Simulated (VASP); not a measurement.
# BeSe in VASP: a series of runs

The runs below take BeSe through single point, relaxation of cell and atoms, with r2SCAN.

All numbers are computed with VASP 6.6.1; they aren't measurements. Logs are shortened: lines on timing, memory, paths and dates and some standing lists are left out, and cuts for length are marked.

## Step 1: The cell of the first run

Symmetry: F-43m, No. 216, cubic system. The conventional cell has a = 5.163 Å, b = 5.163 Å, c = 5.163 Å, α = 90.00°, β = 90.00°, γ = 90.00°. Be (site symmetry -43m) has 4 Se at 2.24 Å within 3.0 Å. Within 3.0 Å of Se (site symmetry -43m) lie 4 Be at 2.24 Å.

## Step 2: Single point, r2SCAN

Input file POSCAR:

```
BeSe
1.0
    0.0000000000      2.5814836976      2.5814836976
    2.5814836976      0.0000000000      2.5814836976
    2.5814836976      2.5814836976      0.0000000000
Be Se
1 1
Direct
    0.0000000000      0.0000000000      0.0000000000
    0.2500000000      0.2500000000      0.2500000000
```

Input file INCAR.step1:

```
  PREC = Accurate
  ENCUT = 660
  ISMEAR = 0
  SIGMA = 0.02
  LREAL = False
  LASPH = True
  NELM = 120
  NBANDS = 11
  GGA = PE
  ALGO = Normal
  EDIFF = 1E-5
  LWAVE = True
  LCHARG = False
  GGA_COMPAT = False
```

Input file INCAR.step2:

```
  PREC = Accurate
  ENCUT = 660
  EDIFF = 1E-6
  ISMEAR = 0
  SIGMA = 0.02
  LREAL = False
  LASPH = True
  NELM = 120
  ALGO = Normal
  ISIF = 2
  LWAVE = False
  LCHARG = True
  METAGGA = R2SCAN
  LMIXTAU = True
  LELF = True
  LVHAR = True
  NBANDS = 11
  ISTART = 1
  GGA_COMPAT = False
```

Input file KPOINTS:

```
Automatic mesh
0
Gamma
  8 8 8
```

Potentials or basis: VASP PAW PBE potentials, release 64 (Be, Se).

Command:

```bash
cat potpaw_PBE.64/Be/POTCAR potpaw_PBE.64/Se/POTCAR > POTCAR
cp INCAR.step1 INCAR
mpirun -np 1 vasp_std > vasp.out
cp INCAR.step2 INCAR
mpirun -np 1 vasp_std > vasp.out
```

OUTCAR:

```text
PREC = Accurate
   ENCUT = 660
   EDIFF = 1E-6
   ISMEAR = 0
   LREAL = False
   LASPH = True
   NELM = 120
   ISIF = 2
   METAGGA = R2SCAN
   ISTART = 1

 ion  position               nearest neighbor table
   1  0.000  0.000  0.000-   2 2.24   2 2.24   2 2.24   2 2.24
   2  0.250  0.250  0.250-   1 2.24   1 2.24   1 2.24   1 2.24

  LATTYP: Found a face centered cubic cell.
 ALAT       =     5.1629673952

  Lattice vectors:

 A1 = (   0.0000000000,   2.5814836976,   2.5814836976)
 A2 = (   2.5814836976,   0.0000000000,   2.5814836976)
 A3 = (   2.5814836976,   2.5814836976,   0.0000000000)

Analysis of symmetry for initial positions (statically):
=====================================================================
 Subroutine PRICEL returns:
 Original cell was already a primitive cell.

 Routine SETGRP: Setting up the symmetry group for a
 face centered cubic supercell.

 Subroutine GETGRP returns: Found 24 space group operations
 (whereof 24 operations were pure point group operations)
 out of a pool of 48 trial point group operations.

The static configuration has the point symmetry T_d .

Analysis of symmetry for dynamics (positions and initial velocities):
=====================================================================
 Subroutine PRICEL returns:
 Original cell was already a primitive cell.

 Routine SETGRP: Setting up the symmetry group for a
 face centered cubic supercell.

 Subroutine GETGRP returns: Found 24 space group operations
 (whereof 24 operations were pure point group operations)
 out of a pool of 48 trial point group operations.

The dynamic configuration has the point symmetry T_d .

 Subroutine INISYM returns: Found 24 space group operations
 (whereof 24 operations are pure point group operations),
 and found     1 'primitive' translations

----------------------------------------------------------------------------------------

                                     Primitive cell

  volume of cell :      34.4063

  direct lattice vectors                    reciprocal lattice vectors
     0.000000000  2.581483698  2.581483698    -0.193687065  0.193687065  0.193687065
     2.581483698  0.000000000  2.581483698     0.193687065 -0.193687065  0.193687065
     2.581483698  2.581483698  0.000000000     0.193687065  0.193687065 -0.193687065

  length of vectors
     3.650769256  3.650769256  3.650769256     0.335475837  0.335475837  0.335475837

  position of ions in fractional coordinates (direct lattice)
     0.000000000  0.000000000  0.000000000
     0.250000000  0.250000000  0.250000000

  ion indices of the primitive-cell ions
   primitive index   ion index
                 1           1
                 2           2

----------------------------------------------------------------------------------------

 KPOINTS: Automatic mesh

Automatic generation of k-mesh.
 Grid dimensions read from file:
 generate k-points for:    8    8    8

 Generating k-lattice:

  Cartesian coordinates                     Fractional coordinates (reciprocal lattice)
    -0.024210883  0.024210883  0.024210883     0.125000000  0.000000000  0.000000000
     0.024210883 -0.024210883  0.024210883     0.000000000  0.125000000  0.000000000
     0.024210883  0.024210883 -0.024210883     0.000000000  0.000000000  0.125000000

  Length of vectors
     0.041934480  0.041934480  0.041934480

  Shift w.r.t. Gamma in fractional coordinates (k-lattice)
     0.000000000  0.000000000  0.000000000

 Subroutine IBZKPT returns following result:
 ===========================================

 Found     29 irreducible k-points:

 Following reciprocal coordinates:
            Coordinates               Weight
  0.000000  0.000000  0.000000      1.000000
  0.125000  0.000000  0.000000      8.000000
  0.250000  0.000000  0.000000      8.000000
  0.375000  0.000000  0.000000      8.000000
  0.500000  0.000000  0.000000      4.000000
  0.125000  0.125000  0.000000      6.000000
[... 16 lines left out ...]
  0.500000  0.250000  0.125000     48.000000
 -0.375000  0.250000  0.125000     24.000000
 [... further k-points ...]
   k-points           NKPTS =     29   k-points in BZ     NKDIM =     29   number of bands    NBANDS=     11
   number of dos      NEDOS =    301   number of ions     NIONS =      2
   total plane-waves  NPLWV =  32768
   dimension x,y,z NGX =    32 NGY =   32 NGZ =   32
   dimension x,y,z NGXF=    64 NGYF=   64 NGZF=   64
   ions per type =               1   1
   NGX,Y,Z   is equivalent  to a cutoff of  14.57, 14.57, 14.57 a.u.
   NGXF,Y,Z  is equivalent  to a cutoff of  29.14, 29.14, 29.14 a.u.
 SYSTEM =  unknown system
   PREC   = accura    normal or accurate (medium, high low for compatibility)
   ISTART =      1    job   : 0-new  1-cont  2-samecut
   ICHARG =      0    charge: 1-file 2-atom 10-const
   ISPIN  =      1    spin polarized calculation?
   LNONCOLLINEAR =      F non collinear calculations
   LSORBIT =      F    spin-orbit coupling
   LASPH  =      T    aspherical Exc in radial PAW
   ENCUT  =  660.0 eV  48.51 Ry    6.96 a.u.   7.65  7.65  7.65*2*pi/ulx,y,z
   NELM   =    120;   NELMIN=  2; NELMDL=  0     # of ELM steps
   EDIFF  = 0.1E-05   stopping-criterion for ELM
   LREAL  =      F    real-space projection
   EDIFFG = 0.1E-04   stopping-criterion for IOM
   NSW    =      0    number of steps for IOM
   IBRION =     -1    ionic relax: 0-MD 1-quasi-New 2-CG
   NFREE  =      0    steps in history (QN), initial steepest desc. (CG)
   ISIF   =      2    stress and relaxation
   ISYM   =      2    0-nonsym 1-usesym 2-fastsym
   POTIM  = 0.5000    time-step for ionic-motion
   TEBEG  =    0.0;   TEEND  =   0.0 temperature during run
   PSTRESS=    0.0 pullay stress
   NELECT =       8.0000    total number of electrons
   NUPDOWN=      -1.0000    fix difference up-down
   EMIN   =  10.00;   EMAX   =-10.00  energy-range for DOS
   EFERMI =   0.00;   METHOD = LEGACY
   ISMEAR =     0;   SIGMA  =   0.02  broadening in eV -4-tet -1-fermi 0-gaus
   EFERMI_NEDOS =   21; number of points for ismear=-14 and -15
   IALGO  =     38    algorithm
   IMIX   =      4    mixing-type and parameters
     AMIX     =   0.40;   BMIX     =  1.00
     AMIX_MAG =   1.60;   BMIX_MAG =  1.00
  volume/ion in A,a.u.               =      17.20       116.09
  Fermi-wavevector in a.u.,A,eV,Ry     =   1.006682  1.902352 13.788249  1.013408
  Thomas-Fermi vector in A             =   2.139439
   LORBIT       =      0    0 simple, 1 ext, 2 COOP (PROOUT), +10 PAW based schemes
   METAGGA = R2SCAN    functional components
   LHFCALC =     F    Hartree Fock is set to
   AEXX    =    0.0000 exact exchange contribution
   IVDW    =     0    specifies the selected vdW correction
   LEPSILON=     F    determine dielectric tensor
   LRPA    =     F    only Hartree local field effects (RPA)
 non-spin polarized calculation
 Gauss-broadening in eV      SIGMA  =   0.02
  energy-cutoff  :      660.00
  volume of cell :       34.41
 maximum number of plane-waves:      1363
   NGX = 15   NGY = 15   NGZ = 15

 number of electron       8.0000000 magnetization

 Free energy of the ion-electron system (eV)
  ---------------------------------------------------
  ext. energy  EPLUGINS =         0.00000000
  ---------------------------------------------------
  free energy    TOTEN  =       -20.52992053 eV

  energy without entropy =      -20.52992053  energy(sigma->0) =      -20.52992053

 E-fermi :   3.1457     XC(G=0):  -9.8069

 val. band max:        3.0085053478   @ k =   0.0000   0.0000   0.0000
 cond. band min:       6.1345669509   @ k =   0.5000   0.5000   0.0000
 fundamental gap:      3.1260616032
 Fermi energy:         3.1457272405

 k-point     1 :       0.0000    0.0000    0.0000
  band No.  band energies     occupation
      1     -11.2500      2.00000
      2       3.0085      2.00000
      3       3.0085      2.00000
      4       3.0085      2.00000
      5       8.0481      0.00000
      6       8.6036      0.00000
      7       8.6036      0.00000
      8       8.6036      0.00000
      9      15.9310      0.00000
     10      16.1241      0.00000
     11      16.1241      0.00000

 k-point     2 :       0.1250    0.0000    0.0000
  band No.  band energies     occupation
      1     -11.0911      2.00000
      2       1.7143      2.00000
      3       2.8012      2.00000
      4       2.8012      2.00000
      5       8.2157      0.00000
      6       8.9596      0.00000
      7       8.9596      0.00000
      8       9.7564      0.00000
      9      15.2307      0.00000
     10      15.2307      0.00000
     11      16.1426      0.00000

 k-point     3 :       0.2500    0.0000    0.0000
  band No.  band energies     occupation
      1     -10.6593      2.00000
      2      -0.4133      2.00000
      3       2.3872      2.00000
      4       2.3872      2.00000
      5       8.0949      0.00000
      6       9.5162      0.00000
      7       9.5162      0.00000
      8      12.0291      0.00000
      9      14.9284      0.00000
     10      14.9284      0.00000
     11      15.9647      0.00000

 k-point     4 :       0.3750    0.0000    0.0000
  band No.  band energies     occupation
      1     -10.1282      2.00000
      2      -2.1122      2.00000
      3       2.0522      2.00000
      4       2.0522      2.00000
      5       7.9672      0.00000
      6       9.6167      0.00000
      7       9.6168      0.00000
      8      13.5340      0.00000
      9      16.2718      0.00000
     10      16.2718      0.00000
     11      16.2822      0.00000
[... 239 lines left out ...]
 k-point    22 :       0.3750    0.2500    0.1250
  band No.  band energies     occupation
      1     -10.3091      2.00000
      2      -0.6832      2.00000
      3       0.8152      2.00000
      4       1.8445      2.00000
      5       8.3986      0.00000
      6       9.9360      0.00000
      7      10.4310      0.00000
      8      11.5133      0.00000
      9      14.5714      0.00000
     10      17.1972      0.00000
     11      18.0176      0.00000

 k-point    23 :       0.5000    0.2500    0.1250
  band No.  band energies     occupation
      1      -9.8467      2.00000
      2      -1.7750      2.00000
      3       0.2465      2.00000
      4       1.3772      2.00000
      5       8.8767      0.00000
      6       9.6494      0.00000
      7      11.2125      0.00000
      8      12.2262      0.00000
      9      15.7260      0.00000
     10      16.7378      0.00000
     11      19.2474      0.00000

 k-point    24 :      -0.3750    0.2500    0.1250
  band No.  band energies     occupation
      1      -9.6227      2.00000
      2      -2.2791      2.00000
      3       0.1309      2.00000
      4       1.1393      2.00000
      5       9.0919      0.00000
      6       9.2704      0.00000
      7      12.0223      0.00000
      8      13.4246      0.00000
      9      14.1243      0.00000
     10      18.3760      0.00000
     11      18.5936      0.00000

 [... further k-points ...]
[... 5 lines left out ...]
  --------------------------------------------------------------------------------------
  -------------------------------------------------------------------------------------
  Total        0.0546078      0.0546078      0.0546078      0.0000000     -0.0000000      0.0000000
  in kB        2.5428854      2.5428854      2.5428854      0.0000000     -0.0000000      0.0000000
  external PRESSURE =       2.5428854 kB  Pullay stress =       0.0000000 kB

 VOLUME and BASIS-vectors are now :
 -----------------------------------------------------------------------------
  energy-cutoff  :      660.00
  volume of cell :       34.41
      direct lattice vectors                 reciprocal lattice vectors
     0.000000000  2.581483698  2.581483698    -0.193687065  0.193687065  0.193687065
     2.581483698  0.000000000  2.581483698     0.193687065 -0.193687065  0.193687065
     2.581483698  2.581483698  0.000000000     0.193687065  0.193687065 -0.193687065

 POSITION                                       TOTAL-FORCE (eV/Angst)
 -----------------------------------------------------------------------------------
      0.00000      0.00000      0.00000         0.000000      0.000000      0.000000
      1.29074      1.29074      1.29074        -0.000000     -0.000000     -0.000000
 -----------------------------------------------------------------------------------
    total drift:                                0.000000      0.000000      0.000000

  FREE ENERGIE OF THE ION-ELECTRON SYSTEM (eV)
  ---------------------------------------------------
  free  energy   TOTEN  =       -20.5299205308 eV

  energy  without entropy=      -20.5299205308  energy(sigma->0) =      -20.52992053
```

Run time: 42 s. Hardware: 1 thread of Intel Xeon Platinum 8488C (Sapphire Rapids), shared host; peak memory 0.19 GiB.

Results:

* Free energy: -20.5299 eV
* Pressure: 0.3 GPa
* Band gap on the k mesh: 3.13 eV, indirect (least direct gap 5.04 eV)

Levels at points of the mesh, in eV from the valence-band top:
| k point | band 1 | band 2 | band 3 | band 4 | band 5 | band 6 | band 7 | band 8 |
| --- | --- | --- | --- | --- | --- | --- | --- | --- |
| (0.00, 0.00, 0.00) | -14.26 | 0.00 | 0.00 | 0.00 | 5.04 | 5.60 | 5.60 | 5.60 |
| (0.50, 0.00, 0.00) | -12.87 | -5.79 | -1.08 | -1.08 | 4.91 | 6.55 | 6.55 | 10.77 |
| (0.50, 0.50, 0.00) | -12.39 | -5.18 | -2.68 | -2.68 | 3.13 | 4.68 | 12.67 | 12.67 |

Caveat: the PAW data sets were made with another functional, which shifts forces and pressure a little.

## Step 3: Relaxation of cell and atoms, r2SCAN

This run uses another cell than the first one, of 17.25 Å³/atom, 1.003 times its volume.

Input file POSCAR:

```
BeSe
1.0
    0.0000000000      2.5839687382      2.5839687382
    2.5839687382      0.0000000000      2.5839687382
    2.5839687382      2.5839687382      0.0000000000
Be Se
1 1
Direct
    0.0000000000      0.0000000000      0.0000000000
    0.2500000000      0.2500000000      0.2500000000
```

Input file INCAR.step1:

```
  PREC = Accurate
  ENCUT = 660
  ISMEAR = 0
  SIGMA = 0.02
  LREAL = F
  LASPH = T
  NELM = 120
  GGA = PE
  ALGO = Normal
  EDIFF = 1E-5
  LWAVE = T
  LCHARG = F
  GGA_COMPAT = F
  IBRION = 2
  ISIF = 3
  EDIFFG = -0.005
  NELMIN = 4
  NSW = 100
```

Input file INCAR.step2:

```
  PREC = Accurate
  ENCUT = 660
  EDIFF = 1E-7
  ISMEAR = 0
  SIGMA = 0.02
  LREAL = F
  LASPH = T
  NELM = 120
  ALGO = Normal
  ISIF = 3
  LWAVE = F
  LCHARG = F
  METAGGA = R2SCAN
  LMIXTAU = T
  IBRION = 2
  NSW = 100
  EDIFFG = -0.005
  ISTART = 1
  GGA_COMPAT = F
  NELMIN = 4
```

Input file KPOINTS:

```
regular mesh
0
Gamma
  8 8 8
```

Potentials or basis: VASP PAW PBE potentials, release 64 (Be, Se).

Command:

```bash
cat potpaw_PBE.64/Be/POTCAR potpaw_PBE.64/Se/POTCAR > POTCAR
cp INCAR.step1 INCAR
mpirun -np 1 vasp_std > vasp.out
cp INCAR.step2 INCAR
mpirun -np 1 vasp_std > vasp.out
```

Wall time 47 s (1 thread of Intel Xeon Platinum 8488C (Sapphire Rapids), shared host); peak memory 0.19 GiB.

Results (log left out):

* Free energy: -20.5300 eV
* Pressure after relaxing: 0.0 GPa
* Band gap on the k mesh: 3.13 eV, indirect (least direct gap 5.02 eV)

Final structure:
```xyz
2
Lattice="0.0000 2.5840 2.5840 2.5840 0.0000 2.5840 2.5840 2.5840 0.0000" Properties=species:S:1:pos:R:3 pbc="T T T"
Be    0.0000    0.0000    0.0000
Se    1.2920    1.2920    1.2920
```

Levels at points of the mesh, in eV from the valence-band top:
```
           k point  band 1  band 2  band 3  band 4  band 5  band 6  band 7  band 8
(0.00, 0.00, 0.00)  -14.24    0.00    0.00    0.00    5.02    5.59    5.59    5.59
(0.50, 0.00, 0.00)  -12.86   -5.77   -1.07   -1.07    4.90    6.55    6.55   10.76
(0.50, 0.50, 0.00)  -12.38   -5.16   -2.67   -2.67    3.13    4.68   12.64   12.64
```

Caveat: the relaxation stopped at its first step, so nothing moved; the PAW data sets were made with another functional, which shifts forces and pressure a little. A k mesh can miss the band edges.

## Step 4: Single point, r2SCAN

Input file POSCAR:

```
BeSe
1.0
    2.5814836976      2.5814836976      0.0000000000
   -2.5814836976      2.5814836976      0.0000000000
    0.0730153851      0.0730153851      5.1629673952
Be Se
2 2
Direct
   -0.0014142563      0.0000000000      0.0000481459
    0.4985857437      0.5000000000      0.5000481459
    0.5014142563      0.0000000000      0.7499518541
    0.0014142563      0.5000000000      0.2499518541
```

Input file INCAR.step1:

```
  PREC = Accurate
  ENCUT = 660
  ISMEAR = 0
  SIGMA = 0.02
  LREAL = False
  LASPH = True
  NELM = 120
  NBANDS = 16
  GGA = PE
  ALGO = Normal
  EDIFF = 1E-5
  LWAVE = True
  LCHARG = False
  GGA_COMPAT = False
```

Input file INCAR.step2:

```
  PREC = Accurate
  ENCUT = 660
  EDIFF = 1E-6
  ISMEAR = 0
  SIGMA = 0.02
  LREAL = False
  LASPH = True
  NELM = 120
  ALGO = Normal
  ISIF = 2
  LWAVE = False
  LCHARG = False
  METAGGA = R2SCAN
  LMIXTAU = True
  NBANDS = 16
  ISTART = 1
  GGA_COMPAT = False
```

Input file KPOINTS:

```
regular mesh
0
Gamma
  6 6 6
```

Command:

```bash
cat potpaw_PBE.64/Be/POTCAR potpaw_PBE.64/Se/POTCAR > POTCAR
cp INCAR.step1 INCAR
mpirun -np 1 vasp_std > vasp.out
cp INCAR.step2 INCAR
mpirun -np 1 vasp_std > vasp.out
```

Run time: 3.9 min. Hardware: 1 thread of Intel Xeon Platinum 8488C (Sapphire Rapids), shared host; peak memory 0.3 GiB.

It converged, with:

* Free energy: -41.0520 eV
* Pressure: 0.3 GPa
* Band gap on the k mesh: 3.04 eV

Stress tensor (GPa, compression positive):
```
 0.30 -0.01 -1.00
-0.01  0.30 -1.00
-1.00 -1.00  0.28
```

Levels at points of the mesh, in eV from the valence-band top:
| k point | band 5 | band 6 | band 7 | band 8 | band 9 | band 10 | band 11 | band 12 |
| --- | --- | --- | --- | --- | --- | --- | --- | --- |
| (0.00, 0.00, 0.00) | -2.75 | -0.15 | -0.08 | 0.00 | 3.05 | 4.61 | 4.91 | 5.43 |
| (0.50, 0.00, 0.00) | -3.23 | -3.23 | -1.23 | -1.23 | 5.58 | 5.58 | 7.67 | 7.67 |
| (0.00, 0.50, 0.00) | -3.24 | -3.24 | -1.23 | -1.23 | 5.58 | 5.58 | 7.62 | 7.62 |
| (0.50, 0.50, 0.00) | -2.84 | -2.84 | -2.67 | -2.67 | 3.04 | 3.04 | 4.61 | 4.61 |
| (0.00, 0.00, 0.50) | -1.72 | -1.72 | -1.72 | -1.72 | 4.24 | 4.24 | 6.25 | 6.25 |
| (0.50, 0.00, 0.50) | -1.24 | -1.21 | -1.09 | -1.06 | 4.72 | 4.95 | 6.37 | 6.44 |
| (0.00, 0.50, 0.50) | -1.18 | -1.18 | -1.13 | -1.13 | 4.83 | 4.83 | 6.42 | 6.42 |
| (0.50, 0.50, 0.50) | -3.91 | -3.91 | -3.37 | -3.37 | 6.53 | 6.53 | 7.75 | 7.75 |

Caveat: the PAW data sets were made with another functional, which shifts forces and pressure a little. A k mesh can miss the band edges.

## Step 5: Overview

| task | cell | k mesh | gap on the mesh (eV) | pressure (GPa) |
| --- | --- | --- | --- | --- |
| single point | a = 3.651 Å, angles 60.0°, 2 atoms | 8 × 8 × 8 | 3.13 | 0.3 |
| relaxation of cell and atoms | relaxed from a = 3.654 Å, angles 60.0°, 2 atoms | 8 × 8 × 8 | 3.13 | 0.0 |
| single point | a = 3.651, b = 3.651, c = 5.164 Å, angles 90.0, 88.9, 90.0°, 4 atoms | 6 × 6 × 6 | 3.04 | 0.3 |

Alike in all rows: level r2SCAN; potentials or basis VASP PAW PBE potentials, release 64 (Be, Se); no spin polarisation; cutoff (eV) 660; smearing gaussian 0.02 eV.

Caveats: the PAW data sets were made with another functional, which shifts forces and pressure a little; the relaxation stopped at its first step, so nothing moved (some runs).

Total energies depend on the potentials used, so only differences within one code and one set of settings carry meaning.
